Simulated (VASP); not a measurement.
A run of VASP 6.6.1:

Contents of INCAR:

```
PREC = Accurate ; ENCUT = 520
EDIFF = 1E-6 ; ISMEAR = 0
SIGMA = 0.1 ; LREAL = F
LASPH = T ; NELM = 150
ALGO = Normal ; ISIF = 2
LWAVE = F ; LCHARG = T
ISPIN = 2 ; MAGMOM = 0 3.57 0 0 0
LORBIT = 11 ; LMAXMIX = 4
GGA = PE ; LELF = T
LVHAR = T ; NBANDS = 30
```

File KPOINTS:

```
regular mesh
0
Gamma
  8 8 8
```

File POSCAR:

```
NaFeCl3
1.0
    4.8903233305      0.0000000000      0.0000000000
    0.0000000000      4.8903233305      0.0000000000
    0.0000000000      0.0000000000      4.8903233305
Na Fe Cl
1 1 3
Direct
    0.5000000000      0.5000000000      0.5000000000
    0.0000000000      0.0000000000      0.0000000000
    0.5000000000      0.0000000000      0.0000000000
    0.0000000000      0.5000000000      0.0000000000
    0.0000000000      0.0000000000      0.5000000000
```

Potentials or basis: VASP PAW PBE potentials, release 64 (Na_pv, Fe, Cl).

The run is started by

```bash
$ cat potpaw_PBE.64/Na_pv/POTCAR potpaw_PBE.64/Fe/POTCAR potpaw_PBE.64/Cl/POTCAR > POTCAR
$ mpirun -np 1 vasp_std > vasp.out
```

Hardware: 1 thread of AMD EPYC 9R45 96-Core Processor (Zen 5) (shared host).

**Question.** How long does it take, and how much memory?

**Answer.** Run time: 120 s on 1 thread of AMD EPYC 9R45 96-Core Processor (Zen 5), on a shared host, peak memory 0.33 GiB. Counts: scf iterations 15, k points 35.
